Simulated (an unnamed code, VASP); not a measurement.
Two plane-wave programs on Yb

POSCAR

```
Yb
1.0
    3.5458978789      0.0000000000      0.0000000000
    0.0000000000      3.5458978789      0.0000000000
    0.0000000000      0.0000000000      3.5458978789
Yb
1
Direct
    0.0000000000      0.0000000000      0.0000000000
```

Contents of INCAR.step1:

```
PREC = Accurate
ENCUT = 600
ISMEAR = -1
SIGMA = 0.1
LREAL = False
LASPH = True
NELM = 60
GGA = PE
ALGO = Normal
EDIFF = 1E-4
LWAVE = True
LCHARG = False
```

The input INCAR.step2:

```
PREC = Accurate
ENCUT = 600
EDIFF = 1E-7
ISMEAR = -1
SIGMA = 0.1
LREAL = False
LASPH = True
NELM = 60
ALGO = Normal
ISIF = 3
LWAVE = False
LCHARG = False
METAGGA = R2SCAN
LMIXTAU = True
IBRION = 2
NSW = 80
EDIFFG = -0.01
ISTART = 1
```

File KPOINTS:

```
Automatic mesh
0
Gamma
  9 9 9
```

Input for the unnamed code:

```yaml
crystal:
  lattice:
    - [3.5458978789, 0.0, 0.0]
    - [0.0, 3.5458978789, 0.0]
    - [0.0, 0.0, 3.5458978789]
  atoms:
    - { symbol: Yb, position: [0.0, 0.0, 0.0] }
hamiltonian:
  xc: r2scan
  pseudopotentials:
    kind: paw
    paw:
      Yb: "pseudopotentials/Yb.paw"
basis:
  ecutwfc: 500
  fft_grid_basis: typed
kpoints:
  mp_grid: { grid: [9, 9, 9], shift: [0, 0, 0] }
magnetization:
  spin_polarized: false
scf:
  occupations: { method: fermi_dirac, width: 0.1 }
relax:
  max_steps: 60
  f_tol: 0.01
  cell: {}
```

Alike in both runs: task relaxation of cell and atoms; functional r2SCAN; k mesh 9 × 9 × 9; occupations fermi-dirac, width 0.1 eV; no spin polarisation.

|  | VASP | unnamed code |
| --- | --- | --- |
| version | VASP 6.6.1 | unnamed code |
| potentials or method | VASP PAW PBE potentials, release 64 (Yb), cutoff 600 eV | plane waves (500 eV) with PAW, scalar-relativistic |
| valence electrons in the cell | 24 | 24 |

```tsv
	VASP	unnamed code	unnamed code less VASP
relaxed volume (Å³/atom)	35.02	35.69	+0.670
relaxed length of the cell vector where the two differ most in proportion (Å)	3.272	3.292	+0.0207
```

VASP's potentials were made for PBE, not for r2SCAN.

Neither program's run includes spin-orbit coupling. Noted on VASP's run: the volume moved by over 15 %.

How long it took:

- unnamed code: 30 s of wall time on 1 thread of an Intel Xeon Platinum 8259CL (Skylake/Cascade Lake), started by `dft run input.yaml --threads 1 --pin off --max-ram 3584MiB --backend cpu --events-out ev --progress --plain --runs-dir out`.

Each run was timed once on a shared host, so it is rough. The unnamed code's time covers its whole relaxation, of 5 steps. The unnamed code was a development build. These times show the scale of the cost.
